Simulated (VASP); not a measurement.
Here is a VASP 6.6.1 calculation.

File INCAR:

```
PREC = Accurate ; ENCUT = 520
EDIFF = 1E-6 ; ISMEAR = -1
SIGMA = 0.02 ; LREAL = F
LASPH = T ; NELM = 60
ALGO = Normal ; ISIF = 2
LWAVE = F ; LCHARG = F
GGA = PE ; NBANDS = 26
```

The input KPOINTS:

```
Automatic mesh
0
Gamma
  10 10 10
```

Contents of POSCAR:

```
NbP
1.0
   -1.6691837426      1.6691837426      5.7320230931
    1.6691837426     -1.6691837426      5.7320230931
    1.6691837426      1.6691837426     -5.7320230931
Nb P
2 2
Direct
    0.7498223615      0.7498223615      0.0000000000
    0.4998223615      0.9998223615      0.5000000000
    0.3328062135      0.3328062135      0.0000000000
    0.0828062135      0.5828062135      0.5000000000
```

Potentials or basis: VASP PAW PBE potentials, release 64 (Nb_sv, P).

The run is started by

```sh
$ cat potpaw_PBE.64/Nb_sv/POTCAR potpaw_PBE.64/P/POTCAR > POTCAR
$ mpirun -np 1 vasp_std > vasp.out
```

Task: What does it give for the band gap on the k mesh?

Result: Zero (bands 18 and 19 overlap by 0.16 eV).

Task: Predict the pressure.

Result: 0.1 GPa.

Task: Predict the largest force.

Result: 0.016 eV/Å.

Forces on the atoms (eV/Å):
```
Nb   0.000  0.000  0.016
Nb   0.000  0.000  0.016
P    0.000  0.000 -0.016
P    0.000  0.000 -0.016
```

Time and hardware: the PBE single point behind this (4 atoms in its input) took 3 min on one MPI rank of Intel Xeon 6975P-C (Granite Rapids). The host was shared with other jobs.
